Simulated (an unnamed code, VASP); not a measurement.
One calculation of ReS, two programs

```
CELL_PARAMETERS angstrom
0.00000 2.65278 2.65278
2.65278 0.00000 2.65278
2.65278 2.65278 0.00000
ATOMIC_POSITIONS crystal
Re 0.00000 0.00000 0.00000
S 0.25000 0.25000 0.25000
```

Alike in both runs: task single point; functional PBE; k mesh 12 × 12 × 12; occupations gaussian, width 0.05 eV; collinear spin.

|  | VASP | unnamed code |
| --- | --- | --- |
| version | VASP 6.6.1 | unnamed code |
| potentials or method | VASP PAW PBE potentials, release 64 (Re, S) | scalar-relativistic, plane waves, PAW |
| plane-wave cutoff (eV) | 520 | 420 |
| valence electrons in the cell | 13 | 21 |

The unnamed code gave:

| Property | Result |
| --- | --- |
| gap on the k mesh at the Fermi level (eV) | none |
| pressure (GPa) | -6.3 |
| net moment per atom (μB) | 0.05 |
| size of the moment on the site where the two differ most (μB) | 0.07 |

**Question.** Which values does VASP return?

**Answer.** gap on the k mesh at the Fermi level (eV): none; pressure (GPa): -5.4; net moment per atom (μB): 0.03; size of the moment on the site where the two differ most (μB): 0.05.

Site moments also hang on the region over which each program counts them. A gap of «none» marks a metal or a gap that the smearing closes. The functional is the same, so the differences come from potentials, cutoffs and numerics. VASP's potentials hold 13 valence electrons a cell and the unnamed code's 21, so a difference there can come from the potentials and not from the codes.

Neither program's run includes spin-orbit coupling.

How long it took:

|  | VASP | unnamed code |
| --- | --- | --- |
| wall time | not given | 8.3 s |
| run on | 1 core | 2 threads |
| processor | AMD EPYC 9R45 (Zen 5) | Arm Neoverse V2 |
| launch command | `mpirun -np 1 vasp_std > vasp.out` | `dft run input.yaml --threads 2 --pin off --max-ram 2662MiB --backend cpu --events-out ev --progress --plain --runs-dir out` |

Each run was timed once on a shared host, so it is rough. A time includes anything else that the run computed. The unnamed code was a development build.
